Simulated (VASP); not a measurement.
# InAgTe2 (P1) in VASP: single point with PBEsol

Aim: the single point of InAgTe2 with PBEsol.

Everything below comes from runs of VASP 6.6.1. Logs are shortened: lines on timing, memory, paths and dates and some standing lists are left out, and cuts for length are marked.

## 1. The cell of the first run

The typed cell holds 24 atoms: a = 7.798 Å, b = 7.798 Å, c = 23.394 Å, α = 131.00°, β = 131.00°, γ = 71.81°.

## 2. Single point, PBEsol (atoms moved at random)

INCAR reads:

```
SYSTEM = InAgTe2
  ALGO = Normal
  EDIFF = 1E-7
  EFERMI = MIDGAP
  ENCUT = 400
  GGA = PS
  GGA_COMPAT = .FALSE.
  ISIF = 2
  ISMEAR = 0
  ISYM = 0
  LASPH = .TRUE.
  LCHARG = .FALSE.
  LREAL = .FALSE.
  LWAVE = .FALSE.
  NELM = 120
  NSIM = 4
  PREC = Accurate
  SIGMA = 0.03
```

KPOINTS reads:

```
k-points
0
Gamma
  1 1 1
```

POSCAR reads:

```
InAgTe2
1.0
   -3.2336000000      3.2336000000      6.3165500000
    3.2336000000     -3.2336000000      6.3165500000
    9.7008000000      9.7008000000    -18.9496500000
Te In Ag
12 6 6
Direct
    0.1408380000      0.6284590000      0.0056690000
    0.1329420000      0.6218090000      0.3373350000
    0.1374910000      0.6260940000      0.6722070000
    0.8758890000      0.8682430000      0.1632780000
    0.8781010000      0.8713720000      0.4985700000
    0.8788260000      0.8651310000      0.8293320000
    0.6109540000      0.1238830000      0.3301950000
    0.6049270000      0.1266770000      0.6610190000
    0.6053500000      0.1186810000      0.9942660000
    0.3743080000      0.3828060000      0.1694220000
    0.3670120000      0.3942890000      0.5020460000
    0.3816360000      0.3923330000      0.8402000000
    0.2503540000      0.7457810000      0.1668540000
    0.2466080000      0.7557880000      0.5011510000
    0.2532230000      0.7557470000      0.8336410000
    0.4939980000      0.4950230000     -0.0028670000
    0.4987420000      0.5046220000      0.3299880000
    0.5011150000      0.5088220000      0.6658110000
    0.7445910000      0.2532520000      0.1666500000
    0.7519040000      0.2466030000      0.4988830000
    0.7509910000      0.2477500000      0.8338480000
    0.0042150000      0.0072280000      0.0021320000
    0.0050570000     -0.0000020000      0.3320270000
    0.0053130000      0.0010240000      0.6672770000
```

Potentials or basis: VASP PAW PBE potentials, release 64 (Te, In_d, Ag).

Launch:

```
$ cat potpaw_PBE.64/Te/POTCAR potpaw_PBE.64/In_d/POTCAR potpaw_PBE.64/Ag/POTCAR > POTCAR
$ mpirun -np 8 vasp_std > vasp.out
```

OUTCAR:

```text
SYSTEM = InAgTe2
   EDIFF = 1E-7
   EFERMI = MIDGAP
   ENCUT = 400
   GGA = PS
   ISIF = 2
   ISMEAR = 0
   ISYM = 0
   LASPH = .TRUE.
   LREAL = .FALSE.
   NELM = 120
   PREC = Accurate

 ion  position               nearest neighbor table
   1  0.141  0.628  0.006-  16 2.71  13 2.74  22 2.85  21 2.86
   2  0.133  0.622  0.337-  14 2.73  17 2.79  19 2.81  23 2.86
   3  0.137  0.626  0.672-  15 2.68  18 2.77  24 2.83  20 2.84
   4  0.876  0.868  0.163-  13 2.74  23 2.79  16 2.80  19 2.82
   5  0.878  0.871  0.499-  14 2.70  17 2.77  20 2.78  24 2.80
   6  0.879  0.865  0.829-  18 2.72  15 2.73  21 2.79  22 2.85
[... 16 lines left out ...]
  23  0.005  1.000  0.332-   4 2.79  11 2.81   2 2.86   7 2.90
  24  0.005  0.001  0.667-   5 2.80   3 2.83  12 2.85   8 2.90

IMPORTANT INFORMATION: All symmetrisations will be switched off!
NOSYMM: (Re-)initialisation of all symmetry stuff for point group C_1.

----------------------------------------------------------------------------------------

                                     Primitive cell

  volume of cell :     792.5630

  direct lattice vectors                    reciprocal lattice vectors
    -3.233600000  3.233600000  6.316550000     0.000000000  0.154626423  0.079157135
     3.233600000 -3.233600000  6.316550000     0.154626423  0.000000000  0.079157135
     9.700800000  9.700800000-18.949650000     0.051542141  0.051542141  0.000000000

  length of vectors
     7.798149897  7.798149897 23.394449692     0.173710053  0.173710053  0.072891595

  position of ions in fractional coordinates (direct lattice)
     0.140838000  0.628459000  0.005669000
     0.132942000  0.621809000  0.337335000
     0.137491000  0.626094000  0.672207000
     0.875889000  0.868243000  0.163278000
     0.878101000  0.871372000  0.498570000
     0.878826000  0.865131000  0.829332000
[... 16 lines left out ...]
     0.005057000  0.999998000  0.332027000
     0.005313000  0.001024000  0.667277000

  ion indices of the primitive-cell ions
   primitive index   ion index
                 1           1
                 2           2
                 3           3
                 4           4
                 5           5
                 6           6
[... 16 lines left out ...]
                23          23
                24          24

----------------------------------------------------------------------------------------

 KPOINTS: k-points

Automatic generation of k-mesh.
 Grid dimensions read from file:
 generate k-points for:    1    1    1

 Generating k-lattice:

  Cartesian coordinates                     Fractional coordinates (reciprocal lattice)
     0.000000000  0.154626423  0.079157135     1.000000000  0.000000000  0.000000000
     0.154626423  0.000000000  0.079157135     0.000000000  1.000000000  0.000000000
     0.051542141  0.051542141  0.000000000     0.000000000  0.000000000  1.000000000

  Length of vectors
     0.173710053  0.173710053  0.072891595

  Shift w.r.t. Gamma in fractional coordinates (k-lattice)
     0.000000000  0.000000000  0.000000000

 Subroutine IBZKPT returns following result:
 ===========================================

 Found      1 irreducible k-points:

 Following reciprocal coordinates:
            Coordinates               Weight
  0.000000  0.000000  0.000000      1.000000
   k-points           NKPTS =      1   k-points in BZ     NKDIM =      1   number of bands    NBANDS=    136
   number of dos      NEDOS =    301   number of ions     NIONS =     24
   total plane-waves  NPLWV = 466560
   dimension x,y,z NGX =    54 NGY =   54 NGZ =  160
   dimension x,y,z NGXF=   108 NGYF=  108 NGZF=  320
   ions per type =              12   6   6
   NGX,Y,Z   is equivalent  to a cutoff of  11.51, 11.51, 11.37 a.u.
   NGXF,Y,Z  is equivalent  to a cutoff of  23.02, 23.02, 22.74 a.u.
 SYSTEM =  InAgTe2
   PREC   = accura    normal or accurate (medium, high low for compatibility)
   ISTART =      0    job   : 0-new  1-cont  2-samecut
   ICHARG =      2    charge: 1-file 2-atom 10-const
   ISPIN  =      1    spin polarized calculation?
   LNONCOLLINEAR =      F non collinear calculations
   LSORBIT =      F    spin-orbit coupling
   LASPH  =      T    aspherical Exc in radial PAW
   ENCUT  =  400.0 eV  29.40 Ry    5.42 a.u.  12.72 12.72 38.15*2*pi/ulx,y,z
   NELM   =    120;   NELMIN=  2; NELMDL= -5     # of ELM steps
   EDIFF  = 0.1E-06   stopping-criterion for ELM
   LREAL  =      F    real-space projection
   EDIFFG = 0.1E-05   stopping-criterion for IOM
   NSW    =      0    number of steps for IOM
   IBRION =     -1    ionic relax: 0-MD 1-quasi-New 2-CG
   NFREE  =      0    steps in history (QN), initial steepest desc. (CG)
   ISIF   =      2    stress and relaxation
   ISYM   =      0    0-nonsym 1-usesym 2-fastsym
   POTIM  = 0.5000    time-step for ionic-motion
   TEBEG  =    0.0;   TEEND  =   0.0 temperature during run

   SCALEE = 1.0000    scale energy and forces
   PSTRESS=    0.0 pullay stress
   NELECT =     216.0000    total number of electrons
   NUPDOWN=      -1.0000    fix difference up-down
   EMIN   =  10.00;   EMAX   =-10.00  energy-range for DOS
   EFERMI =   0.00;   METHOD = MIDGAP
   ISMEAR =     0;   SIGMA  =   0.03  broadening in eV -4-tet -1-fermi 0-gaus
   EFERMI_NEDOS =   21; number of points for ismear=-14 and -15
   IALGO  =     38    algorithm
   IMIX   =      4    mixing-type and parameters
     AMIX     =   0.40;   BMIX     =  1.00
     AMIX_MAG =   1.60;   BMIX_MAG =  1.00
  volume/ion in A,a.u.               =      33.02       222.85
  Fermi-wavevector in a.u.,A,eV,Ry     =   1.061406  2.005766 15.328085  1.126582
  Thomas-Fermi vector in A             =   2.196821
   LORBIT       =      0    0 simple, 1 ext, 2 COOP (PROOUT), +10 PAW based schemes
   GGA     = PS    functional components
   LHFCALC =     F    Hartree Fock is set to
   AEXX    =    0.0000 exact exchange contribution
   IVDW    =     0    specifies the selected vdW correction
   LEPSILON=     F    determine dielectric tensor
   LRPA    =     F    only Hartree local field effects (RPA)

   CSHIFT  =0.1000    complex shift for real part using Kramers Kronig

   OMEGAMAX=  -1.0    maximum frequency
 non-spin polarized calculation
 Gauss-broadening in eV      SIGMA  =   0.03
  energy-cutoff  :      400.00
  volume of cell :      792.56
 maximum number of plane-waves:     14443
 NGX is ok and might be reduce to    50
   NGX = 25   NGY = 25   NGZ = 77

 number of electron     215.9999998 magnetization

 Free energy of the ion-electron system (eV)
  ---------------------------------------------------
  ext. energy  EPLUGINS =         0.00000000
  ---------------------------------------------------
  free energy    TOTEN  =       -81.21367800 eV

  energy without entropy =      -81.21367800  energy(sigma->0) =      -81.21367800

 E-fermi :   4.5653     XC(G=0):  -8.9204

 val. band max:        4.4149851737   @ k =   0.0000   0.0000   0.0000
 cond. band min:       4.7155268547   @ k =   0.0000   0.0000   0.0000
 fundamental gap:      0.3005416810
 Fermi energy:         4.5652560142

 k-point     1 :       0.0000    0.0000    0.0000
  band No.  band energies     occupation
      1     -10.5304      2.00000
      2     -10.5080      2.00000
      3     -10.5025      2.00000
      4     -10.4738      2.00000
      5     -10.4588      2.00000
      6     -10.4520      2.00000
[... 112 lines left out ...]
    119       7.4066      0.00000
    120       7.8860      0.00000
 [bands above 120 left out]

------------------------ aborting loop because EDIFF is reached ----------------------------------------

  FORCE on cell =-STRESS in cart. coord.  units (eV):
  Direction    XX          YY          ZZ          XY          YZ          ZX
  --------------------------------------------------------------------------------------
  -------------------------------------------------------------------------------------
  Total       12.5846656     12.6333646     -4.4815868      6.2955334     -0.6002132     -0.9193780
  in kB       25.4400808     25.5385264     -9.0595915     12.7265104     -1.2133395     -1.8585357
  external PRESSURE =      13.9730052 kB  Pullay stress =       0.0000000 kB

 VOLUME and BASIS-vectors are now :
 -----------------------------------------------------------------------------
  energy-cutoff  :      400.00
  volume of cell :      792.56
      direct lattice vectors                 reciprocal lattice vectors
    -3.233600000  3.233600000  6.316550000     0.000000000  0.154626423  0.079157135
     3.233600000 -3.233600000  6.316550000     0.154626423  0.000000000  0.079157135
     9.700800000  9.700800000-18.949650000     0.051542141  0.051542141  0.000000000

 POSITION                                       TOTAL-FORCE (eV/Angst)
 -----------------------------------------------------------------------------------
      1.63177     -1.52178      4.75188        -0.255783     -1.001096     -0.034679
      4.85322      1.69162     -1.62496        -0.463536     -0.800350      0.450098
      8.10089      4.94100     -7.91486        -0.619662     -1.091930      0.375930
      1.55920      1.60865      7.92284         0.536508      0.168596     -0.114787
      4.81477      4.85829      1.60291         0.802791      0.071831     -0.224048
      8.00090      8.08947     -4.69976         0.976919      0.402778     -0.027137
[... 16 lines left out ...]
      6.43817      0.00369      0.05668         0.016104     -0.003339     -0.019198
      6.45925      6.48699    -12.60464         0.111116      0.006513      0.077637
 -----------------------------------------------------------------------------------
    total drift:                                0.000440     -0.000266     -0.000359

  FREE ENERGIE OF THE ION-ELECTRON SYSTEM (eV)
  ---------------------------------------------------
  free  energy   TOTEN  =       -81.2136779957 eV

  energy  without entropy=      -81.2136779957  energy(sigma->0) =      -81.21367800
```

It took 35 s on 8 MPI ranks of Intel Xeon 6975P-C (Granite Rapids), shared host; peak memory 0.3 GiB.

What came out:

| Property | Result |
| --- | --- |
| Free energy | -81.2137 eV |
| Pressure | 1.4 GPa |
| Largest force | 1.602 eV/Å |

Forces in eV/Å, atoms in the order of the input:
```
Te  -0.256 -1.001 -0.035
Te  -0.464 -0.800  0.450
Te  -0.620 -1.092  0.376
Te   0.537  0.169 -0.115
Te   0.803  0.072 -0.224
Te   0.977  0.403 -0.027
Te   0.422  0.647  0.476
Te   0.570  1.052  0.409
Te   0.787  1.265  0.588
Te  -1.094 -0.609  0.296
Te  -1.094 -0.065 -0.041
Te  -1.040 -0.661  0.249
In   0.174 -0.123 -0.182
In  -0.026 -0.120 -0.142
In  -0.284 -0.031 -0.877
In   0.234  0.453 -0.316
In   0.379  0.528 -1.056
In  -0.093  0.026 -0.663
Ag  -0.068  0.071  0.247
Ag   0.135 -0.040  0.166
Ag   0.009 -0.014  0.305
Ag  -0.114 -0.132  0.057
Ag   0.016 -0.003 -0.019
Ag   0.111  0.007  0.078
```

Caveat: the k points lie up to 0.88 Å⁻¹ apart; the cell differs from its parent crystal (atoms moved at random); the PAW data sets were made with another functional, which shifts forces and pressure a little; spin-orbit coupling is left out, which moves the levels of the heavy elements.
